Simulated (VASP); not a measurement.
# BaTiO3 (Amm2) in VASP: a series of runs

The runs below take BaTiO3 through single point, relaxation of cell and atoms, with PBE, PBEsol, BLYP.

Program: VASP 6.6.1. These are calculated values, not measurements. Logs are shortened: lines on timing, memory, paths and dates and some standing lists are left out, and cuts for length are marked.

## Step 1: The cell of the first run

Symmetry: Amm2, No. 38, orthorhombic system. The conventional cell has a = 3.986 Å, b = 5.674 Å, c = 5.690 Å, α = 90.00°, β = 90.00°, γ = 90.00°. Ba (site symmetry mm2) has 12 O at 2.77 to 2.92 Å and 8 Ti at 3.42 to 3.53 Å within 3.7 Å. Within 2.6 Å of Ti (site symmetry mm2) lie 6 O at 1.93 to 2.09 Å. Within 2.6 Å of O (site symmetry m) lie 2 Ti at 1.93 to 2.09 Å. O (site symmetry mm2) has 2 Ti at 2.00 Å within 2.6 Å.

## Step 2: Single point, PBE

INCAR

```
PREC     = Accurate       # precision mode
ENCUT    = 520            # plane-wave cutoff, eV
EDIFF    = 1E-6           # SCF threshold, eV
ISMEAR   = -1             # smearing method
SIGMA    = 0.05           # smearing width, eV
LREAL    = F              # projectors in reciprocal space
LASPH    = T              # aspherical terms in the spheres
NELM     = 60             # most SCF steps
ALGO     = Normal         # electronic algorithm
ISIF     = 2              # what is computed and relaxed
LWAVE    = F              # write WAVECAR
LCHARG   = F              # write CHGCAR
GGA      = PE             # functional
NBANDS   = 28             # bands
```

KPOINTS

```
regular mesh
0
Gamma
  4 4 4
```

POSCAR

```
BaTiO3
1.0
    3.9855000000      0.0000000000      0.0000000000
    0.0000000000      2.8369000000      2.8451500000
    0.0000000000     -2.8369000000      2.8451500000
Ba Ti O
1 1 3
Direct
    0.0000000000      0.0000000000      0.0000000000
    0.5000000000      0.5124000000      0.5124000000
    0.5000000000      0.9918400000      0.5052400000
    0.5000000000      0.5052400000      0.9918400000
    0.0000000000      0.4874000000      0.4874000000
```

Potentials or basis: VASP PAW PBE potentials, release 64 (Ba_sv, Ti_sv, O).

On the command line:

```bash
cat potpaw_PBE.64/Ba_sv/POTCAR potpaw_PBE.64/Ti_sv/POTCAR potpaw_PBE.64/O/POTCAR > POTCAR
mpirun -np 1 vasp_std > vasp.out
```

OUTCAR:

```text
PREC = Accurate
   ENCUT = 520
   EDIFF = 1E-6
   ISMEAR = -1
   LREAL = F
   LASPH = T
   NELM = 60
   ISIF = 2
   GGA = PE

 ion  position               nearest neighbor table
   1  0.000  0.000  0.000-   5 2.77   4 2.81   3 2.81   3 2.81   4 2.81   5 2.84   5 2.84   4 2.84
                             3 2.84   3 2.84   4 2.84   5 2.92   2 3.42   2 3.42   2 3.47   2 3.47
   2  0.500  0.512  0.512-   3 1.93   4 1.93   5 2.00   5 2.00   3 2.09   4 2.09   1 3.42   1 3.42
                             1 3.47   1 3.47   1 3.47   1 3.47   1 3.53   1 3.53
   3  0.500  0.992  0.505-   2 1.93   2 2.09   1 2.81   1 2.81   1 2.84   1 2.84
   4  0.500  0.505  0.992-   2 1.93   2 2.09   1 2.81   1 2.81   1 2.84   1 2.84
   5  0.000  0.487  0.487-   2 2.00   2 2.00   1 2.77   1 2.84   1 2.84   1 2.92

  LATTYP: Found a base centered orthorhombic cell.
 ALAT       =     5.6738000000
 B/A-ratio  =     1.0029081039
 C/A-ratio  =     0.7024392823

  Lattice vectors:

 A1 = (   0.0000000000,   2.8369000000,  -2.8451500000)
 A2 = (   0.0000000000,   2.8369000000,   2.8451500000)
 A3 = (   3.9855000000,   0.0000000000,   0.0000000000)

Analysis of symmetry for initial positions (statically):
=====================================================================
 Subroutine PRICEL returns:
 Original cell was already a primitive cell.

 Routine SETGRP: Setting up the symmetry group for a
 base centered orthorhombic supercell.

 Subroutine GETGRP returns: Found  4 space group operations
 (whereof  4 operations were pure point group operations)
 out of a pool of  8 trial point group operations.

The static configuration has the point symmetry C_2v.

Analysis of symmetry for dynamics (positions and initial velocities):
=====================================================================
 Subroutine PRICEL returns:
 Original cell was already a primitive cell.

 Routine SETGRP: Setting up the symmetry group for a
 base centered orthorhombic supercell.

 Subroutine GETGRP returns: Found  4 space group operations
 (whereof  4 operations were pure point group operations)
 out of a pool of  8 trial point group operations.

The dynamic configuration has the point symmetry C_2v.

 Subroutine INISYM returns: Found  4 space group operations
 (whereof  4 operations are pure point group operations),
 and found     1 'primitive' translations

----------------------------------------------------------------------------------------

                                     Primitive cell

  volume of cell :      64.3372

  direct lattice vectors                    reciprocal lattice vectors
     3.985500000  0.000000000  0.000000000     0.250909547  0.000000000  0.000000000
     0.000000000  2.836900000  2.845150000     0.000000000  0.176248722  0.175737659
     0.000000000 -2.836900000  2.845150000     0.000000000 -0.176248722  0.175737659

  length of vectors
     3.985500000  4.017820321  4.017820321     0.250909547  0.248892219  0.248892219

  position of ions in fractional coordinates (direct lattice)
     0.000000000  0.000000000  0.000000000
     0.500000000  0.512400000  0.512400000
     0.500000000  0.991840000  0.505240000
     0.500000000  0.505240000  0.991840000
     0.000000000  0.487400000  0.487400000

  ion indices of the primitive-cell ions
   primitive index   ion index
                 1           1
                 2           2
                 3           3
                 4           4
                 5           5

----------------------------------------------------------------------------------------

 KPOINTS: regular mesh

Automatic generation of k-mesh.
 Grid dimensions read from file:
 generate k-points for:    4    4    4

 Generating k-lattice:

  Cartesian coordinates                     Fractional coordinates (reciprocal lattice)
     0.062727387  0.000000000  0.000000000     0.250000000  0.000000000  0.000000000
     0.000000000  0.044062181  0.043934415     0.000000000  0.250000000  0.000000000
     0.000000000 -0.044062181  0.043934415     0.000000000  0.000000000  0.250000000

  Length of vectors
     0.062727387  0.062223055  0.062223055

  Shift w.r.t. Gamma in fractional coordinates (k-lattice)
     0.000000000  0.000000000  0.000000000

 Subroutine IBZKPT returns following result:
 ===========================================

 Found     21 irreducible k-points:

 Following reciprocal coordinates:
            Coordinates               Weight
  0.000000  0.000000  0.000000      1.000000
  0.250000  0.000000  0.000000      2.000000
  0.500000  0.000000  0.000000      1.000000
  0.000000  0.250000  0.000000      4.000000
  0.250000  0.250000  0.000000      8.000000
  0.500000  0.250000  0.000000      4.000000
[... 13 lines left out ...]
  0.250000  0.500000  0.500000      2.000000
  0.500000  0.500000  0.500000      1.000000
   k-points           NKPTS =     21   k-points in BZ     NKDIM =     21   number of bands    NBANDS=     28
   number of dos      NEDOS =    301   number of ions     NIONS =      5
   total plane-waves  NPLWV =  27000
   dimension x,y,z NGX =    30 NGY =   30 NGZ =   30
   dimension x,y,z NGXF=    60 NGYF=   60 NGZF=   60
   ions per type =               1   1   3
   NGX,Y,Z   is equivalent  to a cutoff of  12.51, 12.41, 12.41 a.u.
   NGXF,Y,Z  is equivalent  to a cutoff of  25.03, 24.83, 24.83 a.u.
 SYSTEM =  unknown system
   PREC   = accura    normal or accurate (medium, high low for compatibility)
   ISTART =      0    job   : 0-new  1-cont  2-samecut
   ICHARG =      2    charge: 1-file 2-atom 10-const
   ISPIN  =      1    spin polarized calculation?
   LNONCOLLINEAR =      F non collinear calculations
   LSORBIT =      F    spin-orbit coupling
   LASPH  =      T    aspherical Exc in radial PAW
   ENCUT  =  520.0 eV  38.22 Ry    6.18 a.u.   7.41  7.47  7.47*2*pi/ulx,y,z
   NELM   =     60;   NELMIN=  2; NELMDL= -5     # of ELM steps
   EDIFF  = 0.1E-05   stopping-criterion for ELM
   LREAL  =      F    real-space projection
   EDIFFG = 0.1E-04   stopping-criterion for IOM
   NSW    =      0    number of steps for IOM
   IBRION =     -1    ionic relax: 0-MD 1-quasi-New 2-CG
   NFREE  =      0    steps in history (QN), initial steepest desc. (CG)
   ISIF   =      2    stress and relaxation
   ISYM   =      2    0-nonsym 1-usesym 2-fastsym
   POTIM  = 0.5000    time-step for ionic-motion
   TEBEG  =    0.0;   TEEND  =   0.0 temperature during run
   PSTRESS=    0.0 pullay stress
   NELECT =      40.0000    total number of electrons
   NUPDOWN=      -1.0000    fix difference up-down
   EMIN   =  10.00;   EMAX   =-10.00  energy-range for DOS
   EFERMI =   0.00;   METHOD = LEGACY
   ISMEAR =    -1;   SIGMA  =   0.05  broadening in eV -4-tet -1-fermi 0-gaus
   EFERMI_NEDOS =   21; number of points for ismear=-14 and -15
   IALGO  =     38    algorithm
   IMIX   =      4    mixing-type and parameters
     AMIX     =   0.40;   BMIX     =  1.00
     AMIX_MAG =   1.60;   BMIX_MAG =  1.00
  volume/ion in A,a.u.               =      12.87        86.83
  Fermi-wavevector in a.u.,A,eV,Ry     =   1.397250  2.640420 26.562762  1.952308
  Thomas-Fermi vector in A             =   2.520525
   LORBIT       =      0    0 simple, 1 ext, 2 COOP (PROOUT), +10 PAW based schemes
   GGA     = PE    functional components
   LHFCALC =     F    Hartree Fock is set to
   AEXX    =    0.0000 exact exchange contribution
   IVDW    =     0    specifies the selected vdW correction
   LEPSILON=     F    determine dielectric tensor
   LRPA    =     F    only Hartree local field effects (RPA)
 non-spin polarized calculation
  energy-cutoff  :      520.00
  volume of cell :       64.34
 maximum number of plane-waves:      1753
 NGX is ok and might be reduce to    30

 number of electron      39.9999995 magnetization

 Free energy of the ion-electron system (eV)
  ---------------------------------------------------
  ext. energy  EPLUGINS =         0.00000000
  ---------------------------------------------------
  free energy    TOTEN  =       -39.96283025 eV

  energy without entropy =      -39.96283025  energy(sigma->0) =      -39.96283025

 E-fermi :   4.7528     XC(G=0): -11.2375

 val. band max:        3.8089949252   @ k =   0.5000   0.5000   0.5000
 cond. band min:       5.6495041573   @ k =   0.0000   0.0000   0.0000
 fundamental gap:      1.8405092320
 Fermi energy:         4.7528381629

 k-point     1 :       0.0000    0.0000    0.0000
  band No.  band energies     occupation
      1     -52.7739      2.00000
      2     -29.0004      2.00000
      3     -28.9982      2.00000
      4     -28.9835      2.00000
      5     -21.0234      2.00000
      6     -13.0744      2.00000
[... 20 lines left out ...]
     27       8.8977      0.00000
     28      11.1315      0.00000

 k-point     2 :       0.2500    0.0000    0.0000
  band No.  band energies     occupation
      1     -52.7734      2.00000
      2     -29.0109      2.00000
      3     -28.9994      2.00000
      4     -28.9971      2.00000
      5     -20.9634      2.00000
      6     -13.1414      2.00000
[... 20 lines left out ...]
     27       9.9444      0.00000
     28      12.1545      0.00000

 k-point     3 :       0.5000    0.0000    0.0000
  band No.  band energies     occupation
      1     -52.7728      2.00000
      2     -29.0379      2.00000
      3     -28.9983      2.00000
      4     -28.9960      2.00000
      5     -20.9015      2.00000
      6     -13.2945      2.00000
[... 20 lines left out ...]
     27      11.4091      0.00000
     28      12.0020      0.00000

 k-point     4 :       0.0000    0.2500    0.0000
  band No.  band energies     occupation
      1     -52.7735      2.00000
      2     -29.0245      2.00000
      3     -28.9983      2.00000
      4     -28.9826      2.00000
      5     -20.9666      2.00000
      6     -13.1474      2.00000
[... 485 lines left out ...]
     27      11.9231      0.00000
     28      13.6794      0.00000

 k-point    20 :       0.2500    0.5000    0.5000
  band No.  band energies     occupation
      1     -52.7715      2.00000
      2     -29.0459      2.00000
      3     -29.0439      2.00000
      4     -29.0061      2.00000
      5     -20.7996      2.00000
      6     -12.4586      2.00000
[... 20 lines left out ...]
     27      11.8778      0.00000
     28      11.9272      0.00000

 k-point    21 :       0.5000    0.5000    0.5000
  band No.  band energies     occupation
      1     -52.7710      2.00000
      2     -29.0446      2.00000
      3     -29.0425      2.00000
      4     -29.0323      2.00000
      5     -20.7647      2.00000
      6     -12.1872      2.00000
[... 20 lines left out ...]
     27      11.5289      0.00000
     28      11.5731      0.00000

------------------------ aborting loop because EDIFF is reached ----------------------------------------

  FORCE on cell =-STRESS in cart. coord.  units (eV):
  Direction    XX          YY          ZZ          XY          YZ          ZX
  --------------------------------------------------------------------------------------
  -------------------------------------------------------------------------------------
  Total        1.6805098      1.7632015      1.4999181      0.0000000      0.0000000      0.0000000
  in kB       41.8494384     43.9086946     37.3521937      0.0000000      0.0000000      0.0000000
  external PRESSURE =      41.0367756 kB  Pullay stress =       0.0000000 kB

 VOLUME and BASIS-vectors are now :
 -----------------------------------------------------------------------------
  energy-cutoff  :      520.00
  volume of cell :       64.34
      direct lattice vectors                 reciprocal lattice vectors
     3.985500000  0.000000000  0.000000000     0.250909547  0.000000000  0.000000000
     0.000000000  2.836900000  2.845150000     0.000000000  0.176248722  0.175737659
     0.000000000 -2.836900000  2.845150000     0.000000000 -0.176248722  0.175737659

 POSITION                                       TOTAL-FORCE (eV/Angst)
 -----------------------------------------------------------------------------------
      0.00000      0.00000      0.00000         0.000000      0.000000      0.156978
      1.99275      0.00000      2.91571         0.000000      0.000000      0.228664
      1.99275      1.38044      4.25942         0.000000      0.020001     -0.284911
      1.99275     -1.38044      4.25942         0.000000     -0.020001     -0.284911
      0.00000      0.00000      2.77345         0.000000      0.000000      0.184179
 -----------------------------------------------------------------------------------
    total drift:                                0.000000      0.000001      0.000728

  FREE ENERGIE OF THE ION-ELECTRON SYSTEM (eV)
  ---------------------------------------------------
  free  energy   TOTEN  =       -39.9628302507 eV

  energy  without entropy=      -39.9628302490  energy(sigma->0) =      -39.96283025
```

Run time: 17 s. Hardware: 1 thread of Intel Xeon 6975P-C (Granite Rapids), shared host; peak memory 0.19 GiB.

What came out:

| Property | Result |
| --- | --- |
| Free energy | -39.9628 eV |
| Pressure | 4.1 GPa |
| Largest force | 0.286 eV/Å |
| Band gap on the k mesh | 1.84 eV (least direct gap 2.05 eV) |

Forces on the atoms (eV/Å):
```
Ba   0.000  0.000  0.157
Ti   0.000  0.000  0.229
O    0.000  0.020 -0.285
O    0.000 -0.020 -0.285
O    0.000  0.000  0.184
```

Stress tensor (GPa, compression positive):
```
4.18 0.00 0.00
0.00 4.39 0.00
0.00 0.00 3.74
```

Caveat: the cell stands under pressure; spin-orbit coupling is left out, which moves the levels of the heavy elements.

## Step 3: Single point, PBEsol

This run uses another cell than the first one, of 12.69 Å³/atom.

INCAR

```
PREC = Accurate
ENCUT = 520
EDIFF = 1E-7
ISMEAR = -1
SIGMA = 0.05
LREAL = F
LASPH = T
NELM = 60
ALGO = Normal
ISIF = 2
LWAVE = F
LCHARG = F
GGA = PS
NBANDS = 28
```

KPOINTS

```
Automatic mesh
0
Gamma
  7 7 7
```

POSCAR

```
BaTiO3
1.0
    3.9498936628      0.0000000000      0.0000000000
    0.0000000000      2.8282993053      2.8387661335
    0.0000000000     -2.8282993053      2.8387661335
Ba Ti O
1 1 3
Direct
    0.0000000000      0.0070780003      0.0070780003
    0.5000000000      0.5198397662      0.5198397662
    0.5000000000      0.9848113099      0.4937263795
    0.5000000000      0.4937263795      0.9848113099
    0.0000000000      0.4914245441      0.4914245441
```

Potentials or basis: VASP PAW PBE potentials, release 64 (Ba_sv, Ti_sv, O).

On the command line:

```bash
cat potpaw_PBE.64/Ba_sv/POTCAR potpaw_PBE.64/Ti_sv/POTCAR potpaw_PBE.64/O/POTCAR > POTCAR
mpirun -np 1 vasp_std > vasp.out
```

Run time: 53 s. Hardware: 1 thread of Intel Xeon 6975P-C (Granite Rapids), shared host; peak memory 0.25 GiB.

Results (log left out):

```yaml
Free_energy: -42.0016 eV
Pressure: 1.9 GPa
Largest_force: 0.056 eV/Å
Band_gap_on_the_k_mesh: 2.17 eV (least direct gap 2.44 eV)
```

Forces in eV/Å, atoms in the order of the input:
```
Ba   0.000  0.000 -0.038
Ti   0.000  0.000 -0.056
O    0.000  0.021  0.038
O    0.000 -0.021  0.038
O    0.000  0.000  0.018
```

Levels at points of the mesh, in eV from the valence-band top:
```tsv
k point	band 16	band 17	band 18	band 19	band 20	band 21	band 22	band 23	band 24	band 25
(0.00, 0.00, 0.00)	-1.25	-1.08	-0.37	-0.36	-0.27	2.17	2.36	2.43	4.49	4.53
```

Caveat: the PAW data sets were made with another functional, which shifts forces and pressure a little; spin-orbit coupling is left out, which moves the levels of the heavy elements. A k mesh can miss the band edges.

(Part 1 of 2 ends here.)
